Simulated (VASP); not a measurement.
Crystal: ScAgTe2.

```xyz
4
Lattice="2.1060 1.2159 7.0056 -2.1060 1.2159 7.0056 0.0000 -2.4318 7.0056" Properties=species:S:1:pos:R:3 pbc="T T T"
Ag    2.1060    1.2159    7.0056
Sc    0.0000    0.0000   10.5084
Te    0.0000    0.0000    5.1815
Te    0.0000    0.0000   15.8354
```

Base run:

| Quantity | Value |
| --- | --- |
| Program | VASP 6.6.1 |
| Functional | r2SCAN |
| Potentials or basis | VASP PAW PBE potentials, release 64 (Ag, Sc_sv, Te) |
| Cutoff | 520 eV |
| k mesh | 8 × 8 × 8 |
| Occupations | gaussian, width 0.01 eV |
| Spin | no spin polarisation |

Its results: band gap on the k mesh 0.62 eV (least direct gap 1.16 eV); pressure 0.1 GPa; largest force 0.037 eV/Å.

Q: The run is repeated on the same cell with these changes: functional from r2SCAN to PBE. What comes out?

A: Band gap on the k mesh 0.29 eV (least direct gap 0.84 eV); pressure 0.4 GPa; largest force 0.073 eV/Å.

Caveats: semilocal functionals underestimate gaps, and a narrow one can read as zero; spin-orbit coupling is left out, which moves the levels of the heavy elements; the PAW data sets were made with another functional, which shifts forces and pressure a little (at least some runs).

A k mesh can miss the band edges.

Wall time of the runs with 4 atoms in the input: PBE single point, 9.3 min; r2SCAN single point, 39 min. They ran on one MPI rank of Intel Xeon Platinum 8259CL (Skylake/Cascade Lake). Launch command: `mpirun -np 1 vasp_std > vasp.out`. Each time covers all that its run computed. The hosts were shared with other jobs.
